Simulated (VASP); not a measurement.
# GaN (P6_3mc) in VASP: further runs

GaN is run at these levels: PBE; tasks: single point, relaxation of cell and atoms.

Program: VASP 6.6.1. These are calculated values, not measurements. Logs are shortened: lines on timing, memory, paths and dates and some standing lists are left out, and cuts for length are marked.

## (1) The cell of the first run

Symmetry: P6_3mc, No. 186, hexagonal system. Conventional cell: a = 3.218 Å, b = 3.218 Å, c = 5.243 Å, α = 90.00°, β = 90.00°, γ = 120.00°. Within 2.6 Å of Ga (site symmetry 3m) lie 4 N at 1.97 to 1.98 Å. N (site symmetry 3m) has 4 Ga at 1.97 to 1.98 Å within 2.6 Å.

## (2) Single point, PBE

INCAR

```
SYSTEM = GaN
ALGO     = Normal         ! electronic algorithm
EDIFF    = 1E-6           ! SCF threshold, eV
ENCUT    = 520            ! plane-wave cutoff, eV
GGA      = PE             ! functional
ISIF     = 2              ! what is computed and relaxed
ISMEAR   = 0              ! smearing method
LASPH    = .True.         ! aspherical terms in the spheres
LCHARG   = .True.         ! write CHGCAR
LELF     = .True.         ! ELF
LREAL    = .False.        ! projectors in reciprocal space
LVHAR    = .True.       
LWAVE    = .False.        ! write WAVECAR
NBANDS   = 26             ! bands
NELM     = 60             ! most SCF steps
PREC     = Accurate       ! precision mode
SIGMA    = 0.01           ! smearing width, eV
```

KPOINTS

```
k-points
0
Gamma
  8 8 5
  0 0 0
```

POSCAR

```
GaN
1.0
    3.2183765907      0.0000000000      0.0000000000
   -1.6091882954      2.7871958865      0.0000000000
    0.0000000000      0.0000000000      5.2429924136
Ga N
2 2
Direct
    0.3333333333      0.6666666667      0.0001327678
    0.6666666667      0.3333333333      0.5001327678
    0.3333333333      0.6666666667      0.3768672322
    0.6666666667      0.3333333333      0.8768672322
```

Potentials or basis: VASP PAW PBE potentials, release 64 (Ga_d, N).

Launch:

```
$ cat potpaw_PBE.64/Ga_d/POTCAR potpaw_PBE.64/N/POTCAR > POTCAR
$ mpirun -np 1 vasp_std > vasp.out
```

OUTCAR:

```text
SYSTEM = GaN
   EDIFF = 1E-6
   ENCUT = 520
   GGA = PE
   ISIF = 2
   ISMEAR = 0
   LASPH = .True.
   LREAL = .False.
   NELM = 60
   PREC = Accurate

 ion  position               nearest neighbor table
   1  0.333  0.667  0.000-   4 1.97   4 1.97   4 1.97   3 1.98
   2  0.667  0.333  0.500-   3 1.97   3 1.97   3 1.97   4 1.98
   3  0.333  0.667  0.377-   2 1.97   2 1.97   2 1.97   1 1.98
   4  0.667  0.333  0.877-   1 1.97   1 1.97   1 1.97   2 1.98

  LATTYP: Found a hexagonal cell.
 ALAT       =     3.2183765907
 C/A-ratio  =     1.6290798376

  Lattice vectors:

 A1 = (   3.2183765907,   0.0000000000,   0.0000000000)
 A2 = (  -1.6091882954,   2.7871958865,   0.0000000000)
 A3 = (   0.0000000000,   0.0000000000,   5.2429924136)

Analysis of symmetry for initial positions (statically):
=====================================================================
 Subroutine PRICEL returns:
 Original cell was already a primitive cell.

 Routine SETGRP: Setting up the symmetry group for a
 hexagonal supercell.

 Subroutine GETGRP returns: Found 12 space group operations
 (whereof  6 operations were pure point group operations)
 out of a pool of 24 trial point group operations.

The static configuration has the point symmetry C_3v.
 The point group associated with its full space group is C_6v.

Analysis of symmetry for dynamics (positions and initial velocities):
=====================================================================
 Subroutine PRICEL returns:
 Original cell was already a primitive cell.

 Routine SETGRP: Setting up the symmetry group for a
 hexagonal supercell.

 Subroutine GETGRP returns: Found 12 space group operations
 (whereof  6 operations were pure point group operations)
 out of a pool of 24 trial point group operations.

The dynamic configuration has the point symmetry C_3v.
 The point group associated with its full space group is C_6v.

 Subroutine INISYM returns: Found 12 space group operations
 (whereof  6 operations are pure point group operations),
 and found     1 'primitive' translations

----------------------------------------------------------------------------------------

                                     Primitive cell

  volume of cell :      47.0309

  direct lattice vectors                    reciprocal lattice vectors
     3.218376591  0.000000000  0.000000000     0.310715658  0.179391769  0.000000000
    -1.609188295  2.787195887  0.000000000     0.000000000  0.358783538  0.000000000
     0.000000000  0.000000000  5.242992414     0.000000000  0.000000000  0.190730774

  length of vectors
     3.218376591  3.218376591  5.242992414     0.358783538  0.358783538  0.190730774

  position of ions in fractional coordinates (direct lattice)
     0.333333333  0.666666667  0.000132768
     0.666666667  0.333333333  0.500132768
     0.333333333  0.666666667  0.376867232
     0.666666667  0.333333333  0.876867232

  ion indices of the primitive-cell ions
   primitive index   ion index
                 1           1
                 2           2
                 3           3
                 4           4

----------------------------------------------------------------------------------------

 KPOINTS: k-points

Automatic generation of k-mesh.
 Grid dimensions read from file:
 generate k-points for:    8    8    5

 Generating k-lattice:

  Cartesian coordinates                     Fractional coordinates (reciprocal lattice)
     0.038839457  0.022423971  0.000000000     0.125000000  0.000000000  0.000000000
     0.000000000  0.044847942  0.000000000     0.000000000  0.125000000  0.000000000
     0.000000000  0.000000000  0.038146155     0.000000000  0.000000000  0.200000000

  Length of vectors
     0.044847942  0.044847942  0.038146155

  Shift w.r.t. Gamma in fractional coordinates (k-lattice)
     0.000000000  0.000000000  0.000000000

 Subroutine IBZKPT returns following result:
 ===========================================

 Found     30 irreducible k-points:

 Following reciprocal coordinates:
            Coordinates               Weight
  0.000000  0.000000  0.000000      1.000000
  0.125000 -0.000000  0.000000      6.000000
  0.250000 -0.000000  0.000000      6.000000
  0.375000 -0.000000  0.000000      6.000000
  0.500000 -0.000000  0.000000      3.000000
  0.125000  0.125000  0.000000      6.000000
[... 16 lines left out ...]
  0.250000 -0.000000  0.400000     12.000000
  0.375000 -0.000000  0.400000     12.000000
 [... further k-points ...]
   k-points           NKPTS =     30   k-points in BZ     NKDIM =     30   number of bands    NBANDS=     26
   number of dos      NEDOS =    301   number of ions     NIONS =      4
   total plane-waves  NPLWV =  23040
   dimension x,y,z NGX =    24 NGY =   24 NGZ =   40
   dimension x,y,z NGXF=    48 NGYF=   48 NGZF=   80
   ions per type =               2   2
   NGX,Y,Z   is equivalent  to a cutoff of  12.40, 12.40, 12.68 a.u.
   NGXF,Y,Z  is equivalent  to a cutoff of  24.79, 24.79, 25.37 a.u.
 SYSTEM =  GaN
   PREC   = accura    normal or accurate (medium, high low for compatibility)
   ISTART =      0    job   : 0-new  1-cont  2-samecut
   ICHARG =      2    charge: 1-file 2-atom 10-const
   ISPIN  =      1    spin polarized calculation?
   LNONCOLLINEAR =      F non collinear calculations
   LSORBIT =      F    spin-orbit coupling
   LASPH  =      T    aspherical Exc in radial PAW
   ENCUT  =  520.0 eV  38.22 Ry    6.18 a.u.   5.98  5.98  9.75*2*pi/ulx,y,z
   NELM   =     60;   NELMIN=  2; NELMDL= -5     # of ELM steps
   EDIFF  = 0.1E-05   stopping-criterion for ELM
   LREAL  =      F    real-space projection
[... 7 lines left out ...]
   TEBEG  =    0.0;   TEEND  =   0.0 temperature during run
   PSTRESS=    0.0 pullay stress
   NELECT =      36.0000    total number of electrons
   NUPDOWN=      -1.0000    fix difference up-down
   EMIN   =  10.00;   EMAX   =-10.00  energy-range for DOS
   EFERMI =   0.00;   METHOD = LEGACY
   ISMEAR =     0;   SIGMA  =   0.01  broadening in eV -4-tet -1-fermi 0-gaus
   EFERMI_NEDOS =   21; number of points for ismear=-14 and -15
   IALGO  =     38    algorithm
   IMIX   =      4    mixing-type and parameters
     AMIX     =   0.40;   BMIX     =  1.00
     AMIX_MAG =   1.60;   BMIX_MAG =  1.00
  volume/ion in A,a.u.               =      11.76        79.35
  Fermi-wavevector in a.u.,A,eV,Ry     =   1.497549  2.829958 30.513160  2.242654
  Thomas-Fermi vector in A             =   2.609423
   LORBIT       =      0    0 simple, 1 ext, 2 COOP (PROOUT), +10 PAW based schemes
   GGA     = PE    functional components
   LHFCALC =     F    Hartree Fock is set to
   AEXX    =    0.0000 exact exchange contribution
   IVDW    =     0    specifies the selected vdW correction
   LEPSILON=     F    determine dielectric tensor
   LRPA    =     F    only Hartree local field effects (RPA)
 non-spin polarized calculation
 Gauss-broadening in eV      SIGMA  =   0.01
  energy-cutoff  :      520.00
  volume of cell :       47.03
 maximum number of plane-waves:      1279
 NGX is ok and might be reduce to    24

 number of electron      35.9999955 magnetization

 Free energy of the ion-electron system (eV)
  ---------------------------------------------------
  ext. energy  EPLUGINS =         0.00000000
  ---------------------------------------------------
  free energy    TOTEN  =       -24.32731932 eV

  energy without entropy =      -24.32731932  energy(sigma->0) =      -24.32731932

 E-fermi :   5.0889     XC(G=0): -11.5149

 val. band max:        5.0089005572   @ k =   0.0000   0.0000   0.0000
 cond. band min:       6.7253077934   @ k =   0.0000   0.0000   0.0000
 fundamental gap:      1.7164072362
 Fermi energy:         5.0888797386

 k-point     1 :       0.0000    0.0000    0.0000
  band No.  band energies     occupation
      1     -10.7264      2.00000
      2      -9.9031      2.00000
      3      -8.4113      2.00000
      4      -8.3969      2.00000
      5      -8.3969      2.00000
      6      -8.3411      2.00000
[... 18 lines left out ...]
     25      16.4972      0.00000
     26      16.4972      0.00000

 k-point     2 :       0.1250   -0.0000    0.0000
  band No.  band energies     occupation
      1     -10.5861      2.00000
      2      -9.8699      2.00000
      3      -8.3956      2.00000
      4      -8.3773      2.00000
      5      -8.3461      2.00000
      6      -8.3219      2.00000
[... 18 lines left out ...]
     25      16.0500      0.00000
     26      16.8078      0.00000

 k-point     3 :       0.2500   -0.0000    0.0000
  band No.  band energies     occupation
      1     -10.2632      2.00000
      2      -9.8073      2.00000
      3      -8.3600      2.00000
      4      -8.3428      2.00000
      5      -8.2812      2.00000
      6      -8.2477      2.00000
[... 18 lines left out ...]
     25      16.2722      0.00000
     26      17.4829      0.00000

 k-point     4 :       0.3750   -0.0000    0.0000
  band No.  band energies     occupation
      1      -9.9961      2.00000
      2      -9.7681      2.00000
      3      -8.3467      2.00000
      4      -8.3297      2.00000
      5      -8.2483      2.00000
      6      -8.1976      2.00000
[... 18 lines left out ...]
     25      16.7425      0.00000
     26      17.9681      0.00000

 k-point     5 :       0.5000   -0.0000    0.0000
  band No.  band energies     occupation
      1      -9.9102      2.00000
      2      -9.7580      2.00000
      3      -8.3497      2.00000
      4      -8.3293      2.00000
      5      -8.2403      2.00000
      6      -8.2012      2.00000
[... 18 lines left out ...]
     25      17.2884      0.00000
     26      18.0256      0.00000

 k-point     6 :       0.1250    0.1250    0.0000
  band No.  band energies     occupation
      1     -10.3537      2.00000
      2      -9.8231      2.00000
      3      -8.3625      2.00000
      4      -8.3560      2.00000
      5      -8.2976      2.00000
      6      -8.2842      2.00000
[... 427 lines left out ...]
 k-point    21 :       0.0000    0.0000    0.4000
  band No.  band energies     occupation
      1     -10.3520      2.00000
      2     -10.0853      2.00000
      3      -8.3859      2.00000
      4      -8.3859      2.00000
      5      -8.3684      2.00000
      6      -8.3684      2.00000
[... 18 lines left out ...]
     25      15.5351      0.00000
     26      15.5351      0.00000

 k-point    22 :       0.1250   -0.0000    0.4000
  band No.  band energies     occupation
      1     -10.2478      2.00000
      2     -10.0184      2.00000
      3      -8.3722      2.00000
      4      -8.3623      2.00000
      5      -8.3535      2.00000
      6      -8.3425      2.00000
[... 18 lines left out ...]
     25      15.4170      0.00000
     26      15.9109      0.00000

 k-point    23 :       0.2500   -0.0000    0.4000
  band No.  band energies     occupation
      1     -10.0267      2.00000
      2      -9.8856      2.00000
      3      -8.3484      2.00000
      4      -8.3234      2.00000
      5      -8.3116      2.00000
      6      -8.2821      2.00000
[... 18 lines left out ...]
     25      16.1252      0.00000
     26      16.7054      0.00000

 k-point    24 :       0.3750   -0.0000    0.4000
  band No.  band energies     occupation
      1      -9.8639      2.00000
      2      -9.7945      2.00000
      3      -8.3537      2.00000
      4      -8.3223      2.00000
      5      -8.2763      2.00000
      6      -8.2303      2.00000
[... 18 lines left out ...]
     25      16.4456      0.00000
     26      17.3408      0.00000

 [... further k-points ...]

------------------------ aborting loop because EDIFF is reached ----------------------------------------

  FORCE on cell =-STRESS in cart. coord.  units (eV):
  Direction    XX          YY          ZZ          XY          YZ          ZX
  --------------------------------------------------------------------------------------
  -------------------------------------------------------------------------------------
  Total        0.0354932      0.0354932      0.0460740     -0.0000000      0.0000000      0.0000000
  in kB        1.2091279      1.2091279      1.5695781     -0.0000000      0.0000000      0.0000000
  external PRESSURE =       1.3292779 kB  Pullay stress =       0.0000000 kB

 VOLUME and BASIS-vectors are now :
 -----------------------------------------------------------------------------
  energy-cutoff  :      520.00
  volume of cell :       47.03
      direct lattice vectors                 reciprocal lattice vectors
     3.218376591  0.000000000  0.000000000     0.310715658  0.179391769  0.000000000
    -1.609188295  2.787195887  0.000000000     0.000000000  0.358783538  0.000000000
     0.000000000  0.000000000  5.242992414     0.000000000  0.000000000  0.190730774

 POSITION                                       TOTAL-FORCE (eV/Angst)
 -----------------------------------------------------------------------------------
     -0.00000      1.85813      0.00070         0.000000     -0.000000     -0.000159
      1.60919      0.92907      2.62219        -0.000000      0.000000     -0.000159
     -0.00000      1.85813      1.97591         0.000000      0.000000      0.000159
      1.60919      0.92907      4.59741        -0.000000     -0.000000      0.000159
 -----------------------------------------------------------------------------------
    total drift:                               -0.000001     -0.000001     -0.000555

  FREE ENERGIE OF THE ION-ELECTRON SYSTEM (eV)
  ---------------------------------------------------
  free  energy   TOTEN  =       -24.3273193218 eV

  energy  without entropy=      -24.3273193218  energy(sigma->0) =      -24.32731932
```

Run time: 20 s. Hardware: 1 thread of AMD EPYC 9R45 (Zen 5), shared host; peak memory 0.14 GiB.

Results:

| Property | Result |
| --- | --- |
| Free energy | -24.3273 eV |
| Pressure | 0.1 GPa |
| Band gap on the k mesh | 1.72 eV |

## (3) Relaxation of cell and atoms, PBE

This run uses another cell than the first one, of 11.42 Å³/atom.

INCAR

```
ALGO = Normal
EDIFF = 1E-6
EDIFFG = -5E-4
ENCUT = 600
GGA = PE
IBRION = 2
ISIF = 3
ISMEAR = 0
LASPH = True
LCHARG = False
LREAL = False
LWAVE = False
NELM = 100
NSW = 80
PREC = Accurate
SIGMA = 0.01
```

KPOINTS

```
k-points
0
Gamma
  8 8 5
```

POSCAR

```
GaN
1.0
    3.1890000000      0.0000000000      0.0000000000
   -1.5945000000      2.7617550127      0.0000000000
    0.0000000000      0.0000000000      5.1850000000
Ga N
2 2
Direct
    0.3333333333      0.6666666667      0.0000000000
    0.6666666667      0.3333333333      0.5000000000
    0.3333333333      0.6666666667      0.3770000000
    0.6666666667      0.3333333333      0.8770000000
```

Potentials or basis: VASP PAW PBE potentials, release 64 (Ga_d, N).

Launch:

```
$ cat potpaw_PBE.64/Ga_d/POTCAR potpaw_PBE.64/N/POTCAR > POTCAR
$ mpirun -np 1 vasp_std > vasp.out
```

Run time: 3.3 min. Hardware: 1 thread of AMD EPYC 9R45 (Zen 5), shared host; peak memory 0.17 GiB.

The run converged. Its results:

* Free energy: -24.3284 eV
* Relaxed volume: 11.76 Å³/atom
* Relaxed cell: a = 3.218 Å, b = 3.218 Å, c = 5.243 Å, α = 90.00°, β = 90.00°, γ = 120.00°
* Space group after relaxing (to 0.1 Å): P6_3mc (No. 186)
* Energy gained by relaxing: 5.5 meV/atom
* Ionic steps: 32
* Pressure after relaxing: 0.0 GPa
* Band gap on the k mesh: 1.72 eV

Step by step:
```csv
step,energy change (eV),largest force (eV/Å),pressure (GPa),volume (Å³)
1,0.0000,0.0012,5.31,45.67
2,-0.0068,0.0089,-3.96,48.21
3,-0.0220,0.0067,0.01,47.03
4,-0.0220,0.0068,-0.49,47.05
5,-0.0216,0.0073,0.73,46.83
6,-0.0220,0.0070,0.07,47.00
7,-0.0220,0.0079,-0.01,47.00
8,-0.0220,0.0068,0.04,47.00
9,-0.0221,0.0050,0.06,47.00
10,-0.0221,0.0043,0.06,47.00
11,-0.0221,0.0002,-0.10,47.03
12,-0.0221,0.0020,0.02,47.02
13,-0.0221,0.0000,0.01,47.02
14,-0.0221,0.0007,-0.01,47.02
15,-0.0221,0.0023,-0.01,47.02
16,-0.0221,0.0019,-0.01,47.02
17,-0.0221,0.0005,0.00,47.02
18,-0.0221,0.0015,0.02,47.02
19,-0.0221,0.0005,-0.01,47.02
20,-0.0221,0.0007,0.01,47.02
21,-0.0221,0.0001,0.00,47.02
22,-0.0221,0.0008,0.01,47.02
23,-0.0221,0.0005,0.03,47.02
24,-0.0221,0.0011,0.00,47.02
25,-0.0221,0.0011,0.00,47.02
26,-0.0221,0.0010,-0.02,47.02
27,-0.0221,0.0005,0.00,47.02
28,-0.0221,0.0017,0.01,47.02
29,-0.0221,0.0010,0.01,47.02
30,-0.0221,0.0015,-0.01,47.02
31,-0.0221,0.0003,0.01,47.02
32,-0.0221,0.0003,0.00,47.02
```

Final structure:
```
CELL_PARAMETERS angstrom
3.21800 0.00000 0.00000
-1.60900 2.78687 0.00000
0.00000 0.00000 5.24318
ATOMIC_POSITIONS crystal
Ga 0.33333 0.66667 0.00015
Ga 0.66667 0.33333 0.50015
N 0.33333 0.66667 0.37685
N 0.66667 0.33333 0.87685
```

Levels at points of the mesh, in eV from the valence-band top:
| k point | band 15 | band 16 | band 17 | band 18 | band 19 | band 20 | band 21 | band 22 |
| --- | --- | --- | --- | --- | --- | --- | --- | --- |
| (0.00, 0.00, 0.00) | -1.00 | -0.04 | 0.00 | 0.00 | 1.72 | 4.07 | 9.02 | 9.73 |
| (0.50, 0.00, 0.00) | -4.07 | -2.64 | -2.12 | -0.96 | 4.98 | 5.37 | 5.98 | 8.35 |
